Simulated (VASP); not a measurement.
# GaN (v_r1.b): single point with PBEsol+D3(BJ)

The system is GaN (v_r1.b), a slab with vacuum.

```
Ga N
1.0
     3.15127    0.00000    0.00000
    -1.57564    2.72908    0.00000
     0.00000    0.00000   21.34000
Ga N
1 1
Direct
  0.00000 0.00000 0.64142
  0.33333 0.66667 0.64302
```

| Item | Value |
| --- | --- |
| Program | VASP 6.6.1 |
| Task | single point |
| Functional | PBEsol |
| Dispersion | D3(BJ) |
| Potentials or basis | VASP PAW PBE potentials, release 64 (Ga_d, N) |
| Cutoff | 520 eV |
| k mesh | 12 × 12 × 1 |
| Occupations | gaussian, width 0.04 eV |
| Spin | no spin polarisation |

- Largest force: 0.123 eV/Å
- Band gap on the k mesh: 2.50 eV, indirect (least direct gap 2.67 eV)
- Dispersion energy per atom: -0.067 eV

Forces on the atoms (eV/Å):
```
Ga   0.000  0.000  0.123
N    0.000  0.000 -0.123
```

Levels at points of the mesh, in eV from the valence-band top:
| k point | band 5 | band 6 | band 7 | band 8 | band 9 | band 10 | band 11 | band 12 | band 13 | band 14 |
| --- | --- | --- | --- | --- | --- | --- | --- | --- | --- | --- |
| (0.00, 0.00, 0.00) | -12.95 | -12.31 | -2.78 | -0.17 | -0.17 | 2.50 | 4.92 | 5.26 | 5.72 | 6.08 |
| (0.50, 0.00, 0.00) | -12.92 | -11.12 | -6.26 | -2.12 | -0.37 | 4.83 | 5.60 | 8.53 | 9.50 | 9.86 |

It took 2.5 min on 1 thread of Intel Xeon 8259CL (shared host), peak memory 0.31 GiB.

Caveat: the PAW data sets were made with another functional, which shifts forces and pressure a little.
